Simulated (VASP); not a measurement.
# Tm2CdC2 (P6/mmm) in VASP: a series of runs, part 2 of 2

VASP 6.6.1.

## Step 4: Relaxation of cell and atoms, PBE

This run uses another cell than the first one, of 20.77 Å³/atom.

INCAR reads:

```
SYSTEM = Tm2CdC2
PREC = Accurate
ENCUT = 600
EDIFF = 1E-7
ISMEAR = 0
SIGMA = 0.1
LREAL = .FALSE.
LASPH = .TRUE.
NELM = 200
ALGO = Normal
ISIF = 3
LWAVE = .FALSE.
LCHARG = .FALSE.
GGA = PE
IBRION = 2
NSW = 90
EDIFFG = -0.04
GGA_COMPAT = .FALSE.
NELMIN = 4
LMAXMIX = 6
```

KPOINTS reads:

```
Automatic mesh
0
G
  6 6 4
  0 0 0
```

POSCAR reads:

```
Tm2CdC2
1.0
    4.4282983900      0.0000000000      0.0000000000
   -2.2141492000      3.8350189000      0.0000000000
    0.0000000000      0.0000000000      6.1151047400
Tm Cd C
2 1 2
Direct
    0.3333333300      0.6666666700      0.0000000000
    0.6666666700      0.3333333300      0.0000000000
    0.0000000000      0.0000000000      0.5000000000
    0.0000000000      0.0000000000      0.2123980600
    0.0000000000      0.0000000000      0.7876019400
```

Potentials or basis: VASP PAW PBE potentials, release 64 (Tm_3, Cd, C), 4f in core.

Started as:

```console
cat potpaw_PBE.64/Tm_3/POTCAR potpaw_PBE.64/Cd/POTCAR potpaw_PBE.64/C/POTCAR > POTCAR
mpirun -np 1 vasp_std > vasp.out
```

OUTCAR:

```text
SYSTEM = Tm2CdC2
   PREC = Accurate
   ENCUT = 600
   EDIFF = 1E-7
   ISMEAR = 0
   LREAL = .FALSE.
   LASPH = .TRUE.
   NELM = 200
   ISIF = 3
   GGA = PE
   IBRION = 2
   NSW = 90
   EDIFFG = -0.04
   NELMIN = 4

 ion  position               nearest neighbor table
   1  0.333  0.667  0.000-   2 2.56   2 2.56   2 2.56   5 2.87   4 2.87   5 2.87   4 2.87   5 2.87
                             4 2.87
   2  0.667  0.333  0.000-   1 2.56   1 2.56   1 2.56   5 2.87   4 2.87   4 2.87   5 2.87   4 2.87
                             5 2.87
   3  0.000  0.000  0.500-   4 1.76   5 1.76
   4  0.000  0.000  0.212-   3 1.76   2 2.87   1 2.87   2 2.87   1 2.87   2 2.87   1 2.87
   5  0.000  0.000  0.788-   3 1.76   2 2.87   1 2.87   2 2.87   1 2.87   2 2.87   1 2.87

  LATTYP: Found a hexagonal cell.
 ALAT       =     4.4282983900
 C/A-ratio  =     1.3809152414

  Lattice vectors:

 A1 = (   4.4282983900,   0.0000000000,   0.0000000000)
 A2 = (  -2.2141492000,   3.8350189000,   0.0000000000)
 A3 = (   0.0000000000,   0.0000000000,   6.1151047400)

Analysis of symmetry for initial positions (statically):
=====================================================================
 Subroutine PRICEL returns:
 Original cell was already a primitive cell.

 Routine SETGRP: Setting up the symmetry group for a
 hexagonal supercell.

 Subroutine GETGRP returns: Found 24 space group operations
 (whereof 24 operations were pure point group operations)
 out of a pool of 24 trial point group operations.

The static configuration has the point symmetry D_6h.

Analysis of symmetry for dynamics (positions and initial velocities):
=====================================================================
 Subroutine PRICEL returns:
 Original cell was already a primitive cell.

 Routine SETGRP: Setting up the symmetry group for a
 hexagonal supercell.

 Subroutine GETGRP returns: Found 24 space group operations
 (whereof 24 operations were pure point group operations)
 out of a pool of 24 trial point group operations.

The dynamic configuration has the point symmetry D_6h.

 Subroutine INISYM returns: Found 24 space group operations
 (whereof 24 operations are pure point group operations),
 and found     1 'primitive' translations

----------------------------------------------------------------------------------------

                                     Primitive cell

  volume of cell :     103.8504

  direct lattice vectors                    reciprocal lattice vectors
     4.428298390  0.000000000  0.000000000     0.225820374  0.130377454  0.000000000
    -2.214149200  3.835018900  0.000000000     0.000000000  0.260754908  0.000000000
     0.000000000  0.000000000  6.115104740     0.000000000  0.000000000  0.163529497

  length of vectors
     4.428298390  4.428298391  6.115104740     0.260754908  0.260754908  0.163529497

  position of ions in fractional coordinates (direct lattice)
     0.333333330  0.666666670  0.000000000
     0.666666670  0.333333330  0.000000000
     0.000000000  0.000000000  0.500000000
     0.000000000  0.000000000  0.212398060
     0.000000000  0.000000000  0.787601940

  ion indices of the primitive-cell ions
   primitive index   ion index
[... 31 lines left out ...]

 Following reciprocal coordinates:
            Coordinates               Weight
  0.000000  0.000000  0.000000      1.000000
  0.166667  0.000000  0.000000      6.000000
  0.333333  0.000000  0.000000      6.000000
  0.500000  0.000000  0.000000      3.000000
  0.166667  0.166667  0.000000      6.000000
  0.333333  0.166667  0.000000     12.000000
[... 13 lines left out ...]
  0.333333  0.166667  0.500000     12.000000
  0.333333  0.333333  0.500000      2.000000
   k-points           NKPTS =     21   k-points in BZ     NKDIM =     21   number of bands    NBANDS=     23
   number of dos      NEDOS =    301   number of ions     NIONS =      5
   total plane-waves  NPLWV =  64800
   dimension x,y,z NGX =    36 NGY =   36 NGZ =   50
   dimension x,y,z NGXF=    72 NGYF=   72 NGZF=  100
   ions per type =               2   1   2
   NGX,Y,Z   is equivalent  to a cutoff of  13.52, 13.52, 13.59 a.u.
   NGXF,Y,Z  is equivalent  to a cutoff of  27.03, 27.03, 27.19 a.u.
 SYSTEM =  Tm2CdC2
   PREC   = accura    normal or accurate (medium, high low for compatibility)
   ISTART =      0    job   : 0-new  1-cont  2-samecut
   ICHARG =      2    charge: 1-file 2-atom 10-const
   ISPIN  =      1    spin polarized calculation?
   LNONCOLLINEAR =      F non collinear calculations
   LSORBIT =      F    spin-orbit coupling
   LASPH  =      T    aspherical Exc in radial PAW
   ENCUT  =  600.0 eV  44.10 Ry    6.64 a.u.   8.84  8.84 12.21*2*pi/ulx,y,z
   NELM   =    200;   NELMIN=  4; NELMDL= -5     # of ELM steps
   EDIFF  = 0.1E-06   stopping-criterion for ELM
   LREAL  =      F    real-space projection
   EDIFFG = -.4E-01   stopping-criterion for IOM
   NSW    =     90    number of steps for IOM
   IBRION =      2    ionic relax: 0-MD 1-quasi-New 2-CG
   NFREE  =      1    steps in history (QN), initial steepest desc. (CG)
   ISIF   =      3    stress and relaxation
   ISYM   =      2    0-nonsym 1-usesym 2-fastsym
   POTIM  = 0.5000    time-step for ionic-motion
   TEBEG  =    0.0;   TEEND  =   0.0 temperature during run
   PSTRESS=    0.0 pullay stress
   NELECT =      38.0000    total number of electrons
   NUPDOWN=      -1.0000    fix difference up-down
   EMIN   =  10.00;   EMAX   =-10.00  energy-range for DOS
   EFERMI =   0.00;   METHOD = LEGACY
   ISMEAR =     0;   SIGMA  =   0.10  broadening in eV -4-tet -1-fermi 0-gaus
   EFERMI_NEDOS =   21; number of points for ismear=-14 and -15
   IALGO  =     38    algorithm
   IMIX   =      4    mixing-type and parameters
     AMIX     =   0.40;   BMIX     =  1.00
     AMIX_MAG =   1.60;   BMIX_MAG =  1.00
  volume/ion in A,a.u.               =      20.77       140.16
  Fermi-wavevector in a.u.,A,eV,Ry     =   1.170936  2.212749 18.654837  1.371092
  Thomas-Fermi vector in A             =   2.307387
   LORBIT       =      0    0 simple, 1 ext, 2 COOP (PROOUT), +10 PAW based schemes
   GGA     = PE    functional components
   LHFCALC =     F    Hartree Fock is set to
   AEXX    =    0.0000 exact exchange contribution
   IVDW    =     0    specifies the selected vdW correction
   LEPSILON=     F    determine dielectric tensor
   LRPA    =     F    only Hartree local field effects (RPA)
 conjugate gradient relaxation of ions
 non-spin polarized calculation
 Gauss-broadening in eV      SIGMA  =   0.10
  energy-cutoff  :      600.00
  volume of cell :      103.85
 maximum number of plane-waves:      3489
 NGX is ok and might be reduce to    36

--------------------------------------- Ionic step        1  -------------------------------------------

 number of electron      38.0000002 magnetization

 Free energy of the ion-electron system (eV)
  ---------------------------------------------------
  ext. energy  EPLUGINS =         0.00000000
  ---------------------------------------------------
  free energy    TOTEN  =       -17.21422508 eV

  energy without entropy =      -17.19219740  energy(sigma->0) =      -17.20321124

------------------------ aborting loop because EDIFF is reached ----------------------------------------

  FORCE on cell =-STRESS in cart. coord.  units (eV):
  Direction    XX          YY          ZZ          XY          YZ          ZX
  --------------------------------------------------------------------------------------
  -------------------------------------------------------------------------------------
  Total       -2.2384856     -2.2384856     30.4357601      0.0000000     -0.0000000      0.0000000
  in kB      -34.5347720    -34.5347720    469.5549784      0.0000000     -0.0000000      0.0000000
  external PRESSURE =     133.4951448 kB  Pullay stress =       0.0000000 kB
[... 98 lines left out ...]
  FREE ENERGIE OF THE ION-ELECTRON SYSTEM (eV)
  ---------------------------------------------------
  free  energy   TOTEN  =       -20.3673375857 eV

  energy  without entropy=      -20.3608756096  energy(sigma->0) =      -20.36410660

[... ionic steps 4 to 37 ...]

--------------------------------------- Ionic step       38  -------------------------------------------

 number of electron      38.0000007 magnetization

------------------------ aborting loop because EDIFF is reached ----------------------------------------
[... 73 lines left out ...]
--------------------------------------- Ionic step       40  -------------------------------------------

 number of electron      38.0000008 magnetization

 Free energy of the ion-electron system (eV)
  ---------------------------------------------------
  ext. energy  EPLUGINS =         0.00000000
  ---------------------------------------------------
  free energy    TOTEN  =       -22.41602969 eV

  energy without entropy =      -22.39685544  energy(sigma->0) =      -22.40644256

 E-fermi :   3.3712     XC(G=0):  -9.9128

 val. band max:        3.3238723538   @ k =   0.3333   0.0000   0.2500
 cond. band min:       3.3809308176   @ k =   0.1667   0.1667   0.2500
 fundamental gap:      0.0570584638
 Fermi energy:         3.3711612516

 k-point     1 :       0.0000    0.0000    0.0000
  band No.  band energies     occupation
      1     -23.7000      2.00000
      2     -23.7000      2.00000
      3     -22.7728      2.00000
      4     -22.1850      2.00000
      5     -21.9073      2.00000
      6     -21.9073      2.00000
[... 567 lines left out ...]
  FREE ENERGIE OF THE ION-ELECTRON SYSTEM (eV)
  ---------------------------------------------------
  free  energy   TOTEN  =       -22.4160296882 eV

  energy  without entropy=      -22.3968554398  energy(sigma->0) =      -22.40644256

 reached required accuracy - stopping structural energy minimisation
```

Run time: 29 min. Hardware: 1 thread of Intel Xeon Platinum 8488C (Sapphire Rapids), shared host; peak memory 0.29 GiB.

What came out:

| Item | Value |
| --- | --- |
| Free energy | -22.4160 eV |
| Relaxed volume | 20.32 Å³/atom |
| Relaxed cell | a = 4.611 Å, b = 4.611 Å, c = 5.518 Å, α = 90.00°, β = 90.00°, γ = 120.00° |
| Space group after relaxing (to 0.1 Å) | P6/mmm (No. 191) |
| Energy gained by relaxing | 1040.4 meV/atom |
| Ionic steps | 40 |
| Pressure after relaxing | -0.1 GPa |
| Largest force after relaxing | 0.021 eV/Å |
| Band gap on the k mesh | zero (bands 19 and 20 overlap by 1.05 eV) |

Forces in eV/Å, atoms in the order of the input:
```
Tm   0.000  0.000  0.000
Tm   0.000  0.000  0.000
Cd   0.000  0.000  0.000
C    0.000  0.000  0.021
C    0.000  0.000 -0.021
```

Stress tensor (GPa, compression positive):
```
-0.14  0.00  0.00
 0.00 -0.14  0.00
 0.00  0.00 -0.03
```

Step by step:
```
step  energy change (eV)  largest force (eV/Å)  pressure (GPa)  volume (Å³)
   1              0.0000               10.6785           13.35       103.85
   2             -3.1393                1.9921           -3.85       128.61
   3             -3.1531                2.0036           -3.79       129.02
   4             -3.7614                1.3557            0.11       118.47
   5             -3.8669                0.2870            5.92       110.76
   6             -3.8828                0.6596            3.33       113.61
   7             -3.8875                0.4738            4.00       112.82
   8             -3.8301                5.6509            4.16       115.84
   9             -4.0628                1.2424            3.10       114.50
  10             -4.1427                0.5799           -3.05       122.00
  11             -4.1667                0.0557           -1.24       119.41
  12             -4.2187                0.2996           -1.58       118.19
  13             -4.4099                1.7416           -2.48       114.23
  14             -4.6829                8.0474            2.28       104.83
  15             -4.6880                5.5955           -0.81       108.02
  16             -4.7071                6.9706            0.79       106.23
  17             -4.7087                6.9826            0.84       106.20
  18             -4.7134                7.0173            0.90       106.11
  19             -4.7222                7.0871            1.05       105.91
  20             -4.7368                7.2247            1.38       105.53
  21             -4.7521                7.4634            2.17       104.74
  22             -4.7695                7.2825            2.08       104.72
  23             -4.8189                6.7478            1.87       104.66
  24             -4.9060                5.7151            1.49       104.55
  25             -5.0346                3.8079            0.91       104.32
  26             -5.1267                0.6159            0.32       103.85
  27             -5.1270                0.7555            0.33       103.87
  28             -5.1327                0.7429            0.22       103.91
  29             -5.1477                0.7066           -0.10       104.02
  30             -5.1688                0.6378           -0.69       104.22
  31             -5.1798                0.4896           -1.65       104.61
  32             -5.1804                0.5182           -1.51       104.55
  33             -5.1871                0.2820           -1.40       104.14
  34             -5.1951                0.4072           -1.03       102.96
  35             -5.1997                0.2470           -0.46       102.17
  36             -5.2012                0.0724            0.14       101.34
  37             -5.2012                0.0861            0.09       101.40
  38             -5.2015                0.0159            0.05       101.47
  39             -5.2016                0.0760            0.00       101.55
  40             -5.2018                0.0213           -0.10       101.61
```

Final structure:
```yaml
crystal:
  lattice:
    - [4.61111, 0.00000, 0.00000]
    - [-2.30555, 3.99334, 0.00000]
    - [0.00000, 0.00000, 5.51797]
  atoms:
    - { symbol: Tm, position: [0.33333, 0.66667, 0.00000] }
    - { symbol: Tm, position: [0.66667, 0.33333, 0.00000] }
    - { symbol: Cd, position: [0.00000, 0.00000, 0.50000] }
    - { symbol: C, position: [0.00000, 0.00000, 0.12501] }
    - { symbol: C, position: [0.00000, 0.00000, 0.87499] }
```

Caveat: spin-orbit coupling is left out, which moves the levels of the heavy elements; the 4f electrons are frozen in the core, so they carry no moment and show no levels. Spin polarisation is off, so any magnetic state and its effect on volume and gap are missing.

## Step 5: Single point, PBE

This run uses another cell than the first one, of 19.80 Å³/atom.

INCAR reads:

```
PREC = Accurate
ENCUT = 600
EDIFF = 1E-6
ISMEAR = 0
SIGMA = 0.1
LREAL = F
LASPH = T
NELM = 200
ALGO = Normal
ISIF = 2
LWAVE = F
LCHARG = T
GGA = PE
LELF = T
LVHAR = T
NBANDS = 27
GGA_COMPAT = F
LMAXMIX = 6
```

KPOINTS reads:

```
regular mesh
0
Gamma
  12 12 8
```

POSCAR reads:

```
Tm2CdC2
1.0
    4.5559293950      0.0000000000      0.0000000000
   -2.2779646975      3.9455505939      0.0000000000
    0.0000000000      0.0000000000      5.5075712599
Tm Cd C
2 1 2
Direct
    0.3333333333      0.6666666667      0.0000000000
    0.6666666667      0.3333333333      0.0000000000
    0.0000000000      0.0000000000      0.5000000000
    0.0000000000      0.0000000000      0.1259082362
    0.0000000000      0.0000000000      0.8740917638
```

Potentials or basis: VASP PAW PBE potentials, release 64 (Tm_3, Cd, C), 4f in core.

Started as:

```console
cat potpaw_PBE.64/Tm_3/POTCAR potpaw_PBE.64/Cd/POTCAR potpaw_PBE.64/C/POTCAR > POTCAR
mpirun -np 1 vasp_std > vasp.out
```

OUTCAR:

```text
PREC = Accurate
   ENCUT = 600
   EDIFF = 1E-6
   ISMEAR = 0
   LREAL = F
   LASPH = T
   NELM = 200
   ISIF = 2
   GGA = PE

 ion  position               nearest neighbor table
   1  0.333  0.667  0.000-   2 2.63   2 2.63   2 2.63   5 2.72   4 2.72   5 2.72   4 2.72   5 2.72
                             4 2.72
   2  0.667  0.333  0.000-   1 2.63   1 2.63   1 2.63   5 2.72   4 2.72   4 2.72   5 2.72   4 2.72
                             5 2.72
   3  0.000  0.000  0.500-   4 2.06   5 2.06
[... 928 lines left out ...]
  -------------------------------------------------------------------------------------
  Total        0.3816844      0.3816844      0.7179798      0.0000000      0.0000000      0.0000000
  in kB        6.1768963      6.1768963     11.6192497      0.0000000      0.0000000      0.0000000
  external PRESSURE =       7.9910141 kB  Pullay stress =       0.0000000 kB

 VOLUME and BASIS-vectors are now :
 -----------------------------------------------------------------------------
  energy-cutoff  :      600.00
  volume of cell :       99.00
      direct lattice vectors                 reciprocal lattice vectors
     4.555929395  0.000000000  0.000000000     0.219494183  0.126725026  0.000000000
    -2.277964697  3.945550594  0.000000000     0.000000000  0.253450051  0.000000000
     0.000000000  0.000000000  5.507571260     0.000000000  0.000000000  0.181568236

 POSITION                                       TOTAL-FORCE (eV/Angst)
 -----------------------------------------------------------------------------------
     -0.00000      2.63037      0.00000         0.000000      0.000000      0.000000
      2.27796      1.31518      0.00000        -0.000000     -0.000000      0.000000
      0.00000      0.00000      2.75379        -0.000000      0.000000      0.000000
      0.00000      0.00000      0.69345         0.000000     -0.000000     -0.051628
      0.00000      0.00000      4.81412         0.000000      0.000000      0.051628
 -----------------------------------------------------------------------------------
    total drift:                                0.000000      0.000000      0.000000

  FREE ENERGIE OF THE ION-ELECTRON SYSTEM (eV)
  ---------------------------------------------------
  free  energy   TOTEN  =       -22.4213818926 eV

  energy  without entropy=      -22.4057787355  energy(sigma->0) =      -22.41358031
```

Run time: 4.1 min. Hardware: 1 thread of Intel Xeon Platinum 8488C (Sapphire Rapids), shared host; peak memory 0.46 GiB.

What came out:

- Free energy: -22.4214 eV
- Pressure: 0.8 GPa
- Largest force: 0.052 eV/Å
- Band gap on the k mesh: zero (bands 19 and 20 overlap by 1.19 eV)

Forces on the atoms (eV/Å):
```
Tm   0.000  0.000  0.000
Tm   0.000  0.000  0.000
Cd   0.000  0.000  0.000
C    0.000  0.000 -0.052
C    0.000  0.000  0.052
```

Stress tensor (GPa, compression positive):
```
0.62 0.00 0.00
0.00 0.62 0.00
0.00 0.00 1.16
```

Caveat: spin-orbit coupling is left out, which moves the levels of the heavy elements; the 4f electrons are frozen in the core, so they carry no moment and show no levels. Spin polarisation is off, so any magnetic state and its effect on volume and gap are missing.

## Step 6: Summary

```tsv
task	cell	k mesh	gap on the mesh (eV)	pressure (GPa)	largest force (eV/Å)
single point	a = 4.587, b = 4.587, c = 5.499 Å, angles 90.0, 90.0, 120.0°, 5 atoms, atomic positions A	6 × 6 × 4	none	0.8	0.05
single point	a = 4.428, b = 4.428, c = 6.115 Å, angles 90.0, 90.0, 120.0°, 5 atoms, atomic positions B	6 × 6 × 4	none	13.3	10.68
relaxation of cell and atoms	relaxed from a = 4.428, b = 4.428, c = 6.115 Å, angles 90.0, 90.0, 120.0°, 5 atoms, atomic positions B	6 × 6 × 4	none	-0.1	0.02
single point	a = 4.556, b = 4.556, c = 5.508 Å, angles 90.0, 90.0, 120.0°, 5 atoms, atomic positions C	12 × 12 × 8	none	0.8	0.05
```

Alike in all rows: level PBE; potentials or basis VASP PAW PBE potentials, release 64 (Tm_3, Cd, C), 4f in core; no spin polarisation; cutoff (eV) 600; smearing gaussian 0.1 eV.

Caveats: spin-orbit coupling is left out, which moves the levels of the heavy elements; the 4f electrons are frozen in the core, so they carry no moment and show no levels; the stress differs along the axes, from -3 to 47 GPa (at least some runs); forces of over 1 eV/Å act on the atoms, so gaps and moduli don't describe the material at rest (at least some runs).

Absolute energies hang on the potentials; compare differences alone.

The gap in the log of VASP goes by the Fermi energy; the results here count the filled bands.